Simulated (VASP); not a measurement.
# Si16Ni7 (a cell with a defect): single point with PBE

Si16Ni7 (a cell with a defect):

```
Si Ni
1.0
     0.00000    5.38631    5.38631
     5.38631    0.00000    5.38631
     5.38631    5.38631    0.00000
Si Ni
16 7
Cartesian
  1.3656 1.5327 1.3529
  3.8907 4.0284 4.2507
  4.0738 4.0285 0.9209
  6.7259 6.6914 4.0354
  3.8909 1.3533 4.2514
  6.7521 3.8546 6.7383
  6.7805 3.9277 3.7143
  9.4615 6.6993 6.7609
  1.3390 4.0803 4.0368
  4.0753 6.7425 6.3075
  3.8590 6.6429 3.9770
  6.5289 9.4831 6.7448
  4.0743 4.0728 6.7604
  6.7835 6.8406 9.1022
  6.5302 6.6724 6.7459
  9.2390 9.5123 9.3629
  0.2327 0.2943 -0.1106
  2.8669 0.3066 2.5137
  4.3448 2.6913 2.5502
  -0.1422 2.6941 2.8663
  2.8668 5.0801 2.5153
  2.5198 2.6916 5.6101
  5.6178 5.0913 5.2732
```

- Program: VASP 6.6.1
- Task: single point
- Functional: PBE
- Potentials or basis: VASP PAW PBE potentials, release 64 (Si, Ni)
- Cutoff: 520 eV
- k mesh: 2 × 2 × 2
- Occupations: gaussian, width 0.05 eV
- Spin: collinear spin, zero start
- Starting moments: [0.0, 0.0, 0.0, 0.0, 0.0, 0.0, 0.0, 0.0, 0.0, 0.0, 0.0, 0.0, 0.0, 0.0, 0.0, 0.0, 0.0, 0.0, 0.0, 0.0, 0.0, 0.0, 0.0] μB

The largest force is 1.765 eV/Å. The net moment is 0.00 μB per cell and the valence electrons inside the program's atomic spheres are Si 1.66, 1.68, 1.70, 1.62, 1.65, 1.63 (each value once); Ni 9.83, 9.79, 9.80 (each value once).

Forces on the atoms (eV/Å):
```
Si  -0.038  0.143  0.020
Si   0.141 -0.504 -0.019
Si  -0.307  1.209 -0.876
Si  -0.034  0.100 -0.012
Si   0.141  0.510 -0.024
Si  -0.039 -0.144  0.019
Si   0.070 -0.016  0.114
Si  -0.051 -0.114 -0.124
Si  -0.029 -0.101 -0.012
Si  -0.310 -1.215 -0.892
Si  -0.017  0.085  0.246
Si   0.085  0.036  0.189
Si  -0.052  0.112 -0.126
Si   0.066  0.017  0.114
Si   0.082 -0.034  0.184
Si  -0.012 -0.085  0.250
Ni  -0.380 -0.377  0.008
Ni  -0.261 -0.124  0.107
Ni   1.593  0.006  0.761
Ni  -0.083 -0.001 -0.079
Ni  -0.258  0.122  0.106
Ni   0.068 -0.001  0.034
Ni  -0.378  0.374  0.011
```

Levels at points of the mesh, in eV from the Fermi level:
Spin up:
```csv
k point,band 66,band 67,band 68,band 69,band 70,band 71
"(0.00, 0.00, 0.00)",-0.32,0.11,0.38,0.41,0.57,0.57
"(0.50, 0.00, 0.00)",-0.52,-0.30,0.04,0.25,0.33,0.45
"(0.00, 0.50, 0.00)",-0.63,-0.35,-0.07,0.01,0.43,0.67
"(0.00, 0.00, 0.50)",-0.52,-0.30,0.03,0.24,0.33,0.45
"(0.50, 0.50, 0.50)",-0.63,-0.35,-0.06,0.01,0.43,0.67
"(0.50, 0.50, 0.00)",-0.95,-0.57,-0.21,-0.09,0.66,0.76
"(0.00, 0.50, 0.50)",-0.85,-0.75,-0.48,-0.11,0.80,0.82
"(0.50, 0.00, 0.50)",-0.74,-0.59,-0.12,-0.05,0.40,0.99
```
Spin down:
| k point | band 64 | band 65 | band 66 | band 67 | band 68 | band 69 | band 70 | band 71 | band 72 | band 73 |
| --- | --- | --- | --- | --- | --- | --- | --- | --- | --- | --- |
| (0.00, 0.00, 0.00) | -0.74 | -0.59 | -0.32 | 0.11 | 0.38 | 0.41 | 0.57 | 0.57 | 0.92 | 0.95 |
| (0.50, 0.00, 0.00) | -0.99 | -0.65 | -0.52 | -0.30 | 0.04 | 0.25 | 0.33 | 0.45 | 0.52 | 0.77 |
| (0.00, 0.50, 0.00) | -1.07 | -0.97 | -0.63 | -0.35 | -0.07 | 0.01 | 0.43 | 0.67 | 0.73 | 0.93 |
| (0.00, 0.00, 0.50) | -0.99 | -0.64 | -0.52 | -0.30 | 0.03 | 0.24 | 0.33 | 0.45 | 0.52 | 0.77 |
| (0.50, 0.50, 0.50) | -1.07 | -0.97 | -0.63 | -0.35 | -0.06 | 0.01 | 0.43 | 0.67 | 0.73 | 0.93 |
| (0.50, 0.50, 0.00) | -1.24 | -1.13 | -0.95 | -0.57 | -0.21 | -0.09 | 0.66 | 0.76 | 0.82 | 0.85 |
| (0.00, 0.50, 0.50) | -1.23 | -1.06 | -0.85 | -0.75 | -0.48 | -0.11 | 0.80 | 0.82 | 0.91 | 1.03 |
| (0.50, 0.00, 0.50) | -1.25 | -1.11 | -0.74 | -0.59 | -0.12 | -0.05 | 0.40 | 0.99 | 1.25 | 1.27 |

Run time: 38 min on 1 thread of Oxide Virtual Turin-like Processor, with other jobs on the host, peak memory 0.8 GiB.

Caveat: the k points lie up to 0.51 Å⁻¹ apart; the cell carries a net charge on a neutralising background, which shifts energy and pressure; the cell is charged against a uniform background, so pressure and absolute levels hang on convention; no moment was typed at the start, so none could form.
